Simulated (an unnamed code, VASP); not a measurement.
**CO2: VASP beside the unnamed code**

The input POSCAR:

```
CO2
1.0
   -2.2540098289      2.2540098289      3.3330446540
    2.2540098289     -2.2540098289      3.3330446540
    2.2540098289      2.2540098289     -3.3330446540
C O
2 4
Direct
    0.0000000000      0.0000000000      0.0000000000
    0.7500000000      0.2500000000      0.5000000000
    0.3750000000      0.2224564639      0.3474564639
    0.9724564639      0.6250000000      0.8474564639
    0.7775435361      0.1250000000      0.1525435361
    0.8750000000      0.0275435361      0.6525435361
```

INCAR.step1

```
SYSTEM = CO2
  ALGO = Normal
  EDIFF = 1E-4
  ENCUT = 520
  GGA = PE
  ISMEAR = 0
  LASPH = .True.
  LCHARG = .False.
  LREAL = .False.
  LWAVE = .True.
  NBANDS = 25
  NELM = 60
  PREC = Accurate
  SIGMA = 0.1
```

File INCAR.step2:

```
SYSTEM = CO2
  ALGO = Normal
  EDIFF = 1E-6
  ENCUT = 520
  ISIF = 2
  ISMEAR = 0
  ISTART = 1
  LASPH = .True.
  LCHARG = .False.
  LMIXTAU = .True.
  LREAL = .False.
  LWAVE = .False.
  METAGGA = R2SCAN
  NBANDS = 25
  NELM = 60
  PREC = Accurate
  SIGMA = 0.1
```

The input KPOINTS:

```
k-points
0
Gamma
  6 6 6
  0 0 0
```

Input for the unnamed code:

```yaml
crystal:
  lattice:
    - [-2.2540098289, 2.2540098289, 3.333044654]
    - [2.2540098289, -2.2540098289, 3.333044654]
    - [2.2540098289, 2.2540098289, -3.333044654]
  atoms:
    - { symbol: C, position: [0.0, 0.0, 0.0] }
    - { symbol: C, position: [0.75, 0.25, 0.5] }
    - { symbol: O, position: [0.375, 0.2224564639, 0.3474564639] }
    - { symbol: O, position: [0.9724564639, 0.625, 0.8474564639] }
    - { symbol: O, position: [0.7775435361, 0.125, 0.1525435361] }
    - { symbol: O, position: [0.875, 0.0275435361, 0.6525435361] }
basis:
  ecutwfc: 500
kpoints:
  mp_grid: { grid: [6, 6, 6] }
hamiltonian:
  xc: r2scan
scf:
  occupations: { method: gaussian, width: 0.1 }
output:
  forces: true
  stress: true
  eigenvalues: true
```

Alike in both runs: task single point; functional r2SCAN; k mesh 6 × 6 × 6; occupations gaussian, width 0.1 eV; no spin polarisation.

|  | VASP | unnamed code |
| --- | --- | --- |
| version | VASP 6.6.1 | unnamed code |
| potentials or method | VASP PAW PBE potentials, release 64 (C, O) | scalar-relativistic, plane waves, PAW |
| plane-wave cutoff (eV) | 520 | 500 |
| valence electrons in the cell | 32 | 32 |

|  | VASP | unnamed code | unnamed code less VASP |
| --- | --- | --- | --- |
| gap on the k mesh at the Fermi level (eV) | 5.30 | 5.34 | +0.037 |
| least direct gap on the mesh (eV) | 5.45 | 5.49 | +0.041 |
| rms of the force components (eV/Å) | 0.162 | 0.144 | -0.0181 |

VASP's potentials were made for PBE, not for r2SCAN. Atom by atom the forces differ by 0.018 eV/Å (rms over components).

Run times:

|  | VASP | unnamed code |
| --- | --- | --- |
| wall time | not given | 7.4 s |
| run on | 1 core | 1 thread |
| processor | Intel Xeon 8259CL | virtual AMD Turin (Zen 5) |
| launch command | `mpirun -np 1 vasp_std > vasp.out` | `dft run input.yaml --threads 1 --pin off --max-ram 2560MiB --backend cpu --events-out ev --progress --plain --runs-dir out` |

Each time is that of a single run on a host shared with other jobs, which can slow it. A run may also have computed things that aren't shown. The unnamed code was a development build. These times show the scale of the cost.
